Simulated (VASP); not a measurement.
# NbP (I4_1md) in VASP: notebook

NbP is run at these levels: PBEsol; tasks: single point.

Program: VASP 6.6.1. These are calculated values, not measurements. Logs are shortened: lines on timing, memory, paths and dates and some standing lists are left out, and cuts for length are marked.

## (1) The cell of the first run

Symmetry: I4_1md, No. 109, tetragonal system. Conventional cell: a = 3.055 Å, b = 3.055 Å, c = 11.290 Å, α = 90.00°, β = 90.00°, γ = 90.00°. Within 3.3 Å of Nb (site symmetry 2mm) lie 6 P at 2.35 to 2.43 Å and 8 Nb at 3.05 to 3.21 Å. P (site symmetry 2mm) has 6 Nb at 2.35 to 2.43 Å and 8 P at 3.05 to 3.21 Å within 3.3 Å.

## (2) Single point, PBEsol (strain -0.080 along x and y, +0.000 along z)

The input, INCAR:

```
  PREC = Accurate
  ENCUT = 500
  EDIFF = 1E-6
  ISMEAR = 0
  SIGMA = 0.15
  LREAL = False
  LASPH = True
  NELM = 120
  ALGO = Normal
  ISIF = 2
  LWAVE = False
  LCHARG = False
  GGA = PS
  NBANDS = 26
  GGA_COMPAT = False
```

The input, KPOINTS:

```
regular mesh
0
Gamma
  20 20 20
```

The input, POSCAR:

```
NbP
1.0
   -1.5273150170      1.5273150170      5.6451939432
    1.5273150170     -1.5273150170      5.6451939432
    1.5273150170      1.5273150170     -5.6451939432
Nb P
2 2
Direct
    0.7501874488      0.7501874488      0.0000000000
    0.5001874488      0.0001874488      0.5000000000
    0.3324411262      0.3324411262      0.0000000000
    0.0824411262      0.5824411262      0.5000000000
```

Potentials or basis: VASP PAW PBE potentials, release 64 (Nb_sv, P).

Command:

```bash
$ cat potpaw_PBE.64/Nb_sv/POTCAR potpaw_PBE.64/P/POTCAR > POTCAR
$ mpirun -np 1 vasp_std > vasp.out
```

OUTCAR:

```text
PREC = Accurate
   ENCUT = 500
   EDIFF = 1E-6
   ISMEAR = 0
   LREAL = False
   LASPH = True
   NELM = 120
   ISIF = 2
   GGA = PS

 ion  position               nearest neighbor table
   1  0.750  0.750  0.000-   3 2.35   3 2.35   3 2.35   3 2.35   4 2.43   4 2.43
   2  0.500  0.000  0.500-   4 2.35   4 2.35   4 2.35   4 2.35   3 2.43   3 2.43
   3  0.332  0.332  0.000-   1 2.35   1 2.35   1 2.35   1 2.35   2 2.43   2 2.43
   4  0.082  0.582  0.500-   2 2.35   2 2.35   2 2.35   2 2.35   1 2.43   1 2.43

  LATTYP: Found a body centered tetragonal cell.
 ALAT       =     3.0546300340
 C/A-ratio  =     3.6961555936

  Lattice vectors:

 A1 = (  -1.5273150170,   1.5273150170,   5.6451939432)
 A2 = (   1.5273150170,  -1.5273150170,   5.6451939432)
 A3 = (   1.5273150170,   1.5273150170,  -5.6451939432)

Analysis of symmetry for initial positions (statically):
=====================================================================
 Subroutine PRICEL returns:
 Original cell was already a primitive cell.

 Routine SETGRP: Setting up the symmetry group for a
 body centered tetragonal supercell.

 Subroutine GETGRP returns: Found  8 space group operations
 (whereof  4 operations were pure point group operations)
 out of a pool of 16 trial point group operations.

The static configuration has the point symmetry C_2v.
 The point group associated with its full space group is C_4v.

Analysis of symmetry for dynamics (positions and initial velocities):
=====================================================================
 Subroutine PRICEL returns:
 Original cell was already a primitive cell.

 Routine SETGRP: Setting up the symmetry group for a
 body centered tetragonal supercell.

 Subroutine GETGRP returns: Found  8 space group operations
 (whereof  4 operations were pure point group operations)
 out of a pool of 16 trial point group operations.

The dynamic configuration has the point symmetry C_2v.
 The point group associated with its full space group is C_4v.

 Subroutine INISYM returns: Found  8 space group operations
 (whereof  4 operations are pure point group operations),
 and found     1 'primitive' translations

----------------------------------------------------------------------------------------

                                     Primitive cell

  volume of cell :      52.6740

  direct lattice vectors                    reciprocal lattice vectors
    -1.527315017  1.527315017  5.645193943     0.000000000  0.327371888  0.088570916
     1.527315017 -1.527315017  5.645193943     0.327371888  0.000000000  0.088570916
     1.527315017  1.527315017 -5.645193943     0.327371888  0.327371888  0.000000000

  length of vectors
     6.044302853  6.044302853  6.044302853     0.339141799  0.339141799  0.462973763

  position of ions in fractional coordinates (direct lattice)
     0.750187449  0.750187449  0.000000000
     0.500187449  0.000187449  0.500000000
     0.332441126  0.332441126  0.000000000
     0.082441126  0.582441126  0.500000000

  ion indices of the primitive-cell ions
   primitive index   ion index
                 1           1
                 2           2
                 3           3
                 4           4

----------------------------------------------------------------------------------------

 KPOINTS: regular mesh

Automatic generation of k-mesh.
 Grid dimensions read from file:
 generate k-points for:   20   20   20

 Generating k-lattice:

  Cartesian coordinates                     Fractional coordinates (reciprocal lattice)
     0.000000000  0.016368594  0.004428546     0.050000000 -0.000000000  0.000000000
     0.016368594  0.000000000  0.004428546    -0.000000000  0.050000000  0.000000000
     0.016368594  0.016368594  0.000000000     0.000000000  0.000000000  0.050000000

  Length of vectors
     0.016957090  0.016957090  0.023148688

  Shift w.r.t. Gamma in fractional coordinates (k-lattice)
     0.000000000  0.000000000  0.000000000

 Subroutine IBZKPT returns following result:
 ===========================================

 Found    641 irreducible k-points:

 Following reciprocal coordinates:
            Coordinates               Weight
  0.000000  0.000000  0.000000      1.000000
  0.050000 -0.000000  0.000000      8.000000
  0.100000  0.000000 -0.000000      8.000000
  0.150000 -0.000000  0.000000      8.000000
  0.200000  0.000000 -0.000000      8.000000
  0.250000 -0.000000  0.000000      8.000000
[... 16 lines left out ...]
 -0.400000  0.050000 -0.000000     16.000000
 -0.350000  0.050000 -0.000000     16.000000
 [... further k-points ...]
   k-points           NKPTS =    641   k-points in BZ     NKDIM =    641   number of bands    NBANDS=     26
   number of dos      NEDOS =    301   number of ions     NIONS =      4
   total plane-waves  NPLWV = 110592
   dimension x,y,z NGX =    48 NGY =   48 NGZ =   48
   dimension x,y,z NGXF=    96 NGYF=   96 NGZF=   96
   ions per type =               2   2
   NGX,Y,Z   is equivalent  to a cutoff of  13.20, 13.20, 13.20 a.u.
   NGXF,Y,Z  is equivalent  to a cutoff of  26.40, 26.40, 26.40 a.u.
 SYSTEM =  unknown system
   PREC   = accura    normal or accurate (medium, high low for compatibility)
   ISTART =      0    job   : 0-new  1-cont  2-samecut
   ICHARG =      2    charge: 1-file 2-atom 10-const
   ISPIN  =      1    spin polarized calculation?
   LNONCOLLINEAR =      F non collinear calculations
   LSORBIT =      F    spin-orbit coupling
   LASPH  =      T    aspherical Exc in radial PAW
   ENCUT  =  500.0 eV  36.75 Ry    6.06 a.u.  11.02 11.02 11.02*2*pi/ulx,y,z
   NELM   =    120;   NELMIN=  2; NELMDL= -5     # of ELM steps
   EDIFF  = 0.1E-05   stopping-criterion for ELM
   LREAL  =      F    real-space projection
   EDIFFG = 0.1E-04   stopping-criterion for IOM
   NSW    =      0    number of steps for IOM
   IBRION =     -1    ionic relax: 0-MD 1-quasi-New 2-CG
   NFREE  =      0    steps in history (QN), initial steepest desc. (CG)
   ISIF   =      2    stress and relaxation
   ISYM   =      2    0-nonsym 1-usesym 2-fastsym
   POTIM  = 0.5000    time-step for ionic-motion
   TEBEG  =    0.0;   TEEND  =   0.0 temperature during run
   PSTRESS=    0.0 pullay stress
   NELECT =      36.0000    total number of electrons
   NUPDOWN=      -1.0000    fix difference up-down
   EMIN   =  10.00;   EMAX   =-10.00  energy-range for DOS
   EFERMI =   0.00;   METHOD = LEGACY
   ISMEAR =     0;   SIGMA  =   0.15  broadening in eV -4-tet -1-fermi 0-gaus
   EFERMI_NEDOS =   21; number of points for ismear=-14 and -15
   IALGO  =     38    algorithm
   IMIX   =      4    mixing-type and parameters
     AMIX     =   0.40;   BMIX     =  1.00
     AMIX_MAG =   1.60;   BMIX_MAG =  1.00
  volume/ion in A,a.u.               =      13.17        88.87
  Fermi-wavevector in a.u.,A,eV,Ry     =   1.442039  2.725058 28.292990  2.079476
  Thomas-Fermi vector in A             =   2.560604
   LORBIT       =      0    0 simple, 1 ext, 2 COOP (PROOUT), +10 PAW based schemes
   GGA     = PS    functional components
   LHFCALC =     F    Hartree Fock is set to
   AEXX    =    0.0000 exact exchange contribution
   IVDW    =     0    specifies the selected vdW correction
   LEPSILON=     F    determine dielectric tensor
   LRPA    =     F    only Hartree local field effects (RPA)
 non-spin polarized calculation
 Gauss-broadening in eV      SIGMA  =   0.15
  energy-cutoff  :      500.00
  volume of cell :       52.67
 maximum number of plane-waves:      1369
 NGX is ok and might be reduce to    48

 number of electron      36.0000000 magnetization

 Free energy of the ion-electron system (eV)
  ---------------------------------------------------
  ext. energy  EPLUGINS =         0.00000000
  ---------------------------------------------------
  free energy    TOTEN  =       -36.23538656 eV

  energy without entropy =      -36.22529482  energy(sigma->0) =      -36.23034069

 E-fermi :  13.3766     XC(G=0): -13.0855

 val. band max:       13.3746461499   @ k =  -0.1000   0.5000   0.1000
 cond. band min:      13.3781797952   @ k =  -0.2500   0.1500  -0.0000
 fundamental gap:      0.0035336453
 Fermi energy:        13.3766244170

 k-point     1 :       0.0000    0.0000    0.0000
  band No.  band energies     occupation
      1     -40.9603      2.00000
      2     -40.8934      2.00000
      3     -17.6140      2.00000
      4     -17.0104      2.00000
      5     -17.0104      2.00000
      6     -16.9472      2.00000
[... 18 lines left out ...]
     25      18.6344      0.00000
     26      18.6347      0.00000

 k-point     2 :       0.0500   -0.0000    0.0000
  band No.  band energies     occupation
      1     -40.9585      2.00000
      2     -40.8922      2.00000
      3     -17.6086      2.00000
      4     -17.0299      2.00000
      5     -17.0088      2.00000
      6     -16.9496      2.00000
[... 18 lines left out ...]
     25      18.5368      0.00000
     26      18.8418      0.00000

 k-point     3 :       0.1000    0.0000   -0.0000
  band No.  band energies     occupation
      1     -40.9532      2.00000
      2     -40.8890      2.00000
      3     -17.5931      2.00000
      4     -17.0847      2.00000
      5     -17.0042      2.00000
      6     -16.9679      2.00000
[... 18 lines left out ...]
     25      18.4632      0.00000
     26      19.3630      0.00000

 k-point     4 :       0.1500   -0.0000    0.0000
  band No.  band energies     occupation
      1     -40.9450      2.00000
      2     -40.8839      2.00000
      3     -17.5692      2.00000
      4     -17.1671      2.00000
      5     -17.0296      2.00000
      6     -16.9971      2.00000
[... 18 lines left out ...]
     25      18.7681      0.00000
     26      20.0167      0.00000
[... 496 lines left out ...]
      1     -40.8830      2.00000
      2     -40.8498      2.00000
      3     -17.7441      2.00000
      4     -17.5393      2.00000
      5     -17.3066      2.00000
      6     -17.0157      2.00000
[... 18 lines left out ...]
     25      19.0700      0.00000
     26      21.0015      0.00000

 k-point    23 :      -0.4000    0.0500   -0.0000
  band No.  band energies     occupation
      1     -40.8893      2.00000
      2     -40.8521      2.00000
      3     -17.6966      2.00000
      4     -17.4989      2.00000
      5     -17.3288      2.00000
      6     -17.0029      2.00000
[... 18 lines left out ...]
     25      19.0046      0.00000
     26      21.2480      0.00000

 k-point    24 :      -0.3500    0.0500   -0.0000
  band No.  band energies     occupation
      1     -40.8986      2.00000
      2     -40.8563      2.00000
      3     -17.6250      2.00000
      4     -17.4450      2.00000
      5     -17.3447      2.00000
      6     -16.9917      2.00000
[... 18 lines left out ...]
     25      19.1538      0.00000
     26      21.3555      0.00000

 [... further k-points ...]

------------------------ aborting loop because EDIFF is reached ----------------------------------------

  FORCE on cell =-STRESS in cart. coord.  units (eV):
  Direction    XX          YY          ZZ          XY          YZ          ZX
  --------------------------------------------------------------------------------------
  -------------------------------------------------------------------------------------
  Total       20.4835481     20.4835481      9.8917383      0.0000000      0.0000000      0.0000000
  in kB      623.0453613    623.0453613    300.8756903      0.0000000      0.0000000      0.0000000
  external PRESSURE =     515.6554710 kB  Pullay stress =       0.0000000 kB

 VOLUME and BASIS-vectors are now :
 -----------------------------------------------------------------------------
  energy-cutoff  :      500.00
  volume of cell :       52.67
      direct lattice vectors                 reciprocal lattice vectors
    -1.527315017  1.527315017  5.645193943     0.000000000  0.327371888  0.088570916
     1.527315017 -1.527315017  5.645193943     0.327371888  0.000000000  0.088570916
     1.527315017  1.527315017 -5.645193943     0.327371888  0.327371888  0.000000000

 POSITION                                       TOTAL-FORCE (eV/Angst)
 -----------------------------------------------------------------------------------
      0.00000      0.00000      8.46991        -0.000000     -0.000000     -1.171588
      0.00000      1.52732      0.00212         0.000000      0.000000     -1.171588
      0.00000      0.00000      3.75339        -0.000000     -0.000000      1.171588
      1.52732      0.00000      0.93079        -0.000000     -0.000000      1.171588
 -----------------------------------------------------------------------------------
    total drift:                                0.000000      0.000000     -0.000056

  FREE ENERGIE OF THE ION-ELECTRON SYSTEM (eV)
  ---------------------------------------------------
  free  energy   TOTEN  =       -36.2353865608 eV

  energy  without entropy=      -36.2252948175  energy(sigma->0) =      -36.23034069
```

Wall time 28 min (1 thread of Intel Xeon Platinum 8488C (Sapphire Rapids), shared host); peak memory 0.85 GiB.

Results:

* Free energy: -36.2354 eV
* Pressure: 51.6 GPa
* Largest force: 1.172 eV/Å
* Band gap on the k mesh: zero (bands 18 and 19 overlap by 0.69 eV)

Forces in eV/Å, atoms in the order of the input:
```
Nb   0.000  0.000 -1.172
Nb   0.000  0.000 -1.172
P    0.000  0.000  1.172
P    0.000  0.000  1.172
```

Stress tensor (GPa, compression positive):
```
62.30  0.00  0.00
 0.00 62.30  0.00
 0.00  0.00 30.09
```

Caveat: the cell differs from its parent crystal (strain -0.080 along x and y, +0.000 along z); the stress differs along the axes, from 30 to 62 GPa; the PAW data sets were made with another functional, which shifts forces and pressure a little.

## (3) Single point, PBEsol (strain -0.040 along x and y, +0.000 along z)

The input, INCAR:

```
ALGO = Normal
EDIFF = 1E-6
ENCUT = 500
GGA = PS
GGA_COMPAT = F
ISIF = 2
ISMEAR = 0
LASPH = T
LCHARG = F
LREAL = F
LWAVE = F
NBANDS = 26
NELM = 120
PREC = Accurate
SIGMA = 0.15
```

The input, KPOINTS:

```
k-points
0
Gamma
  20 20 20
```

The input, POSCAR:

```
NbP
1.0
   -1.5937200178      1.5937200178      5.6451939432
    1.5937200178     -1.5937200178      5.6451939432
    1.5937200178      1.5937200178     -5.6451939432
Nb P
2 2
Direct
    0.7501874488      0.7501874488      0.0000000000
    0.5001874488      0.0001874488      0.5000000000
    0.3324411262      0.3324411262      0.0000000000
    0.0824411262      0.5824411262      0.5000000000
```

Potentials or basis: VASP PAW PBE potentials, release 64 (Nb_sv, P).

Command:

```bash
$ cat potpaw_PBE.64/Nb_sv/POTCAR potpaw_PBE.64/P/POTCAR > POTCAR
$ mpirun -np 1 vasp_std > vasp.out
```

Run time: 32 min. Hardware: 1 thread of Intel Xeon Platinum 8488C (Sapphire Rapids), shared host; peak memory 0.9 GiB.

It converged, with:

```yaml
Free_energy: -37.4847 eV
Pressure: 20.9 GPa
Largest_force: 0.388 eV/Å
Band_gap_on_the_k_mesh: zero (bands 18 and 19 overlap by 0.32 eV)
```

Forces in eV/Å, atoms in the order of the input:
```
Nb   0.000  0.000 -0.388
Nb   0.000  0.000 -0.388
P    0.000  0.000  0.388
P    0.000  0.000  0.388
```

Stress tensor (GPa, compression positive):
```
25.37  0.00  0.00
 0.00 25.37  0.00
 0.00  0.00 11.84
```

Levels at points of the mesh, in eV from the Fermi level:
| k point | band 16 | band 17 | band 18 | band 19 | band 20 | band 21 |
| --- | --- | --- | --- | --- | --- | --- |
| (0.00, 0.00, 0.00) | -2.18 | -1.31 | -1.31 | 1.13 | 1.93 | 2.95 |
| (0.50, 0.00, 0.00) | -1.99 | -1.93 | -0.26 | 0.13 | 1.52 | 2.59 |
| (0.50, 0.50, 0.00) | -3.06 | -0.35 | -0.35 | 3.53 | 3.53 | 3.79 |
| (0.50, 0.50, 0.50) | -2.80 | -0.17 | -0.17 | 1.50 | 1.50 | 2.69 |

Caveat: the cell differs from its parent crystal (strain -0.040 along x and y, +0.000 along z); the stress differs along the axes, from 12 to 25 GPa; the PAW data sets were made with another functional, which shifts forces and pressure a little.

The gap in the log of VASP goes by the Fermi energy; the results here count the filled bands.